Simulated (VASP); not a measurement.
Wanted: the native input for a VASP 6.6.1 run.

* Task: single point
* Functional: PBE
* Potentials or basis: VASP PAW PBE potentials, release 64 (Si, O)
* Cutoff: 520 eV
* k mesh: 6 × 6 × 3
* Occupations: fermi-dirac, width 0.05 eV
* Spin: no spin polarisation
* Dipole correction: no
* Further INCAR settings: ALGO = Normal; EDIFF = 1e-06; NBANDS = 44

The structure of SiO2 lies in POSCAR:

```
SiO2
1.0
    5.0690738885      0.0000000000      0.0000000000
   -2.5345369442      4.3899467611      0.0000000000
    0.0000000000      0.0000000000      8.5584885400
Si O
4 8
Direct
    0.3384770000      0.6693530000      0.4355200000
    0.3418460000      0.6781570000      0.0629310000
    0.6613600000      0.3259300000      0.5594670000
    0.6560440000      0.3272250000      0.9329950000
    0.4069880000     -0.0045350000     -0.0012640000
    0.3429360000      0.6780320000      0.2527890000
    0.6644950000      0.3268990000      0.7542050000
    0.0074530000      0.5857440000      0.5042090000
    0.5765040000      0.5846350000      0.0005230000
    0.5745990000     -0.0058290000      0.4972380000
    0.4224230000      0.4291830000      0.4946060000
   -0.0031820000      0.4168530000      0.0032800000
```

This cell differs from its parent crystal: atoms moved at random.

These files were run (other wordings do the same):

INCAR

```
SYSTEM = SiO2
ALGO = Normal
EDIFF = 1E-6
ENCUT = 520
GGA = PE
ISIF = 2
ISMEAR = -1
LASPH = .TRUE.
LCHARG = .FALSE.
LREAL = .FALSE.
LWAVE = .FALSE.
NBANDS = 44
NELM = 100
PREC = Accurate
SIGMA = 0.05
```

KPOINTS

```
k-points
0
G
  6 6 3
  0 0 0
```

Potentials or basis: VASP PAW PBE potentials, release 64 (Si, O).

Command:

```bash
$ cat potpaw_PBE.64/Si/POTCAR potpaw_PBE.64/O/POTCAR > POTCAR
$ mpirun -np 1 vasp_std > vasp.out
```

Results of the run:

- Pressure: 4.5 GPa
- Largest force: 4.583 eV/Å
- Band gap on the k mesh: 5.40 eV (least direct gap 5.41 eV)

Caveat: the cell differs from its parent crystal (atoms moved at random); the cell stands under pressure; forces of over 1 eV/Å act on the atoms, so gaps and moduli don't describe the material at rest.

It took 6.6 min on 1 thread of Intel(R) Xeon(R) Platinum 8259CL CPU @ 2.50GHz (Skylake/Cascade Lake) (shared host), peak memory 0.5 GiB.
